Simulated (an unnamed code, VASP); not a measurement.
## TiCo in VASP and in the unnamed code

File INCAR:

```
ALGO     = Normal         # electronic algorithm
EDIFF    = 1E-7           # SCF threshold, eV
ENCUT    = 520            # plane-wave cutoff, eV
GGA      = PE             # functional
ISIF     = 2              # what is computed and relaxed
ISMEAR   = 0              # smearing method
ISPIN    = 2              # spin polarisation
LASPH    = True           # aspherical terms in the spheres
LCHARG   = True           # write CHGCAR
LELF     = True           # ELF
LMAXMIX  = 4              # l up to which the mixer works
LORBIT   = 11             # projections on sites
LREAL    = False          # projectors in reciprocal space
LVHAR    = True         
LWAVE    = False          # write WAVECAR
MAGMOM   = 0 0.6          # initial moments
NBANDS   = 22             # bands
NELM     = 150            # most SCF steps
PREC     = Accurate       # precision mode
SIGMA    = 0.15           # smearing width, eV
```

KPOINTS

```
k-points
0
Gamma
  16 16 16
```

The input POSCAR:

```
TiCo
1.0
    2.9861109900      0.0000000000      0.0000000000
    0.0000000000      3.1204859845      0.0000000000
    0.0000000000      0.0000000000      2.9861109900
Ti Co
1 1
Direct
    0.0000000000      0.0000000000      0.0000000000
    0.5000000000      0.5000000000      0.5000000000
```

Input for the unnamed code:

```yaml
crystal:
  lattice:
    - [2.98611099, 0.0, 0.0]
    - [0.0, 3.1204859845, 0.0]
    - [0.0, 0.0, 2.98611099]
  atoms:
    - { symbol: Ti, position: [0.0, 0.0, 0.0] }
    - { symbol: Co, position: [0.5, 0.5, 0.5], spin: 0.6 }
basis:
  ecutwfc: 420
kpoints:
  mp_grid: { grid: [16, 16, 16] }
hamiltonian:
  xc: pbe
scf:
  occupations: { method: gaussian, width: 0.15 }
output:
  forces: true
  stress: true
  eigenvalues: true
  populations: true
  write_density: true
  write_potential: true
  elf: true
  volumetric_format: npy
magnetization:
  spin_polarized: true
```

Change from the starting cell: strain +0.0450 x Voigt [0, 1, 0, 0, 0, 0], atoms carried along.

Alike in both runs: task single point; functional PBE; k mesh 16 × 16 × 16; occupations gaussian, width 0.15 eV; collinear spin.

|  | VASP | unnamed code |
| --- | --- | --- |
| version | VASP 6.6.1 | unnamed code |
| potentials or method | VASP PAW PBE potentials, release 64 (Ti_sv, Co) | scalar-relativistic, plane waves, PAW |
| plane-wave cutoff (eV) | 520 | 420 |
| valence electrons in the cell | 21 | 29 |

```csv
,VASP,unnamed code,unnamed code less VASP
gap on the k mesh at the Fermi level (eV),none,none,-
pressure (GPa),-7.2,-6.8,+0.40
"traceless stress, the component that is largest in VASP (GPa)",-3.50,-3.69,-0.189
net moment per atom (μB),0.43,0.44,+0.009
size of the moment on the site where the two differ most (μB),0.98,1.03,+0.042
```

Site moments also hang on the region over which each program counts them. A gap of «none» marks a metal or a gap that the smearing closes. The functional is the same, so the differences come from potentials, cutoffs and numerics. VASP's potentials hold 21 valence electrons a cell and the unnamed code's 29, so a difference there can come from the potentials and not from the codes.

Time and hardware:

|  | VASP | unnamed code |
| --- | --- | --- |
| wall time | not given | 41 s |
| run on | 1 core | 1 thread |
| processor | Intel Xeon 6975P-C (Granite Rapids) | Intel Xeon Platinum 8259CL (Skylake/Cascade Lake) |
| launch command | `mpirun -np 1 vasp_std > vasp.out` | `dft run input.yaml --threads 1 --pin off --max-ram 2560MiB --backend cpu --events-out ev --progress --plain --runs-dir out` |

Each run was timed once on a host shared with other jobs, which can slow it. A run may also have computed things that aren't shown. The unnamed code was a development build.
